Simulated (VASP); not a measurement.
A run of VASP 6.6.1:

INCAR

```
ALGO = Normal
EDIFF = 1E-6
ENCUT = 1340
GGA = PE
GGA_COMPAT = False
ISIF = 2
ISMEAR = -1
LASPH = True
LCHARG = False
LREAL = False
LWAVE = False
NBANDS = 28
NELM = 120
PREC = Accurate
SIGMA = 0.02
```

Contents of KPOINTS:

```
k-points
0
Gamma
  6 6 6
```

The input POSCAR:

```
BaTiO3
1.0
    2.8631888323      1.6530628431      2.3565005969
   -2.8631888323      1.6530628431      2.3565005969
    0.0000000000     -3.3061256862      2.3565005968
Ba Ti O
1 1 3
Direct
   -0.0054008432     -0.0054008432     -0.0054008432
    0.4803547412      0.4803547412      0.4803547412
    0.5112004389      0.5112004389      0.0218452243
    0.0218452243      0.5112004389      0.5112004389
    0.5112004389      0.0218452243      0.5112004389
```

Potentials or basis: VASP PAW PBE potentials, release 64 (Ba_sv, Ti_sv, O_h).

Command:

```sh
$ cat potpaw_PBE.64/Ba_sv/POTCAR potpaw_PBE.64/Ti_sv/POTCAR potpaw_PBE.64/O_h/POTCAR > POTCAR
$ mpirun -np 1 vasp_std > vasp.out
```

Hardware: 1 thread of Intel(R) Xeon(R) Platinum 8375C CPU @ 2.90GHz (Ice Lake), with other jobs on the host.

Estimate the wall time of this run.

Wall time 3.8 min on 1 thread of Intel(R) Xeon(R) Platinum 8375C CPU @ 2.90GHz (Ice Lake), on a shared host, peak memory 0.49 GiB. Counts: scf iterations 16, k points 32.
